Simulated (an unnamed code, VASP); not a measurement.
## Two plane-wave programs on CaF2

File INCAR:

```
SYSTEM = CaF2
PREC     = Accurate       ! precision mode
ENCUT    = 600            ! plane-wave cutoff, eV
EDIFF    = 1E-6           ! SCF threshold, eV
ISMEAR   = -1             ! smearing method
SIGMA    = 0.05           ! smearing width, eV
LREAL    = .FALSE.        ! projectors in reciprocal space
LASPH    = .TRUE.         ! aspherical terms in the spheres
NELM     = 120            ! most SCF steps
ALGO     = Normal         ! electronic algorithm
ISIF     = 2              ! what is computed and relaxed
LWAVE    = .FALSE.        ! write WAVECAR
LCHARG   = .TRUE.         ! write CHGCAR
GGA      = PS             ! functional
LELF     = .TRUE.         ! ELF
LVHAR    = .TRUE.       
NBANDS   = 19             ! bands
GGA_COMPAT= .FALSE.
```

KPOINTS

```
regular mesh
0
G
  7 7 9
  0 0 0
```

The input POSCAR:

```
CaF2
1.0
    3.6730296244      0.0000000000      0.0000000000
    0.0000000000      3.6730296244      0.0000000000
    0.0000000000      0.0000000000      2.9611849705
Ca F
1 2
Direct
    0.0000000000      0.0000000000      0.5000000000
    0.5000000000      0.0000000000      0.0000000000
    0.0000000000      0.5000000000      0.0000000000
```

The input input.yaml:

```yaml
crystal:
  lattice:
    - [3.6730296244, 0.0, 0.0]
    - [0.0, 3.6730296244, 0.0]
    - [0.0, 0.0, 2.9611849705]
  atoms:
    - { symbol: Ca, position: [0.0, 0.0, 0.5] }
    - { symbol: F, position: [0.5, 0.0, 0.0] }
    - { symbol: F, position: [0.0, 0.5, 0.0] }
hamiltonian:
  xc: pbesol
  pseudopotentials: { kind: paw }
kpoints:
  mp_grid: { grid: [7, 7, 9] }
scf:
  occupations: { method: fermi_dirac, width: 0.05 }
output:
  forces: true
  stress: true
  eigenvalues: true
```

Alike in both runs: task single point; functional PBEsol; k mesh 7 × 7 × 9; occupations fermi-dirac, width 0.05 eV; no spin polarisation.

```csv
,VASP,unnamed code
version,VASP 6.6.1,unnamed code
potentials or method,"VASP PAW PBE potentials, release 64 (Ca_sv, F)",unnamed-code PAW
plane-wave cutoff (eV),600,420
valence electrons in the cell,24,24
```

|  | VASP | unnamed code | unnamed code less VASP |
| --- | --- | --- | --- |
| gap on the k mesh at the Fermi level (eV) | 5.08 | 5.10 | +0.014 |
| least direct gap on the mesh (eV) | 5.66 | 5.67 | +0.014 |
| pressure (GPa) | 1.1 | 0.8 | -0.25 |
| traceless stress, the component that is largest in VASP (GPa) | 0.19 | 0.04 | -0.154 |

VASP's potentials were made for PBE, not for PBEsol.

Noted on the unnamed code's run: odd divisions of the mesh miss points on the zone boundary, where band edges often lie, so the gap on the mesh can be too wide.

Time and hardware:

|  | VASP | unnamed code |
| --- | --- | --- |
| wall time | not given | 1.6 s |
| run on | 1 core | 2 threads |
| processor | AMD EPYC 9R45 (Zen 5) | Intel Xeon at 2.7 GHz |
| launch command | `mpirun -np 1 vasp_std > vasp.out` | `dft run input.yaml --threads 2 --pin off --max-ram 5632MiB --backend cpu --events-out ev --progress --plain --runs-dir out` |

Each run was timed once on a host shared with other jobs, which can slow it. A run may also have computed things that aren't shown. The unnamed code was a development build. These times show the scale of the cost.
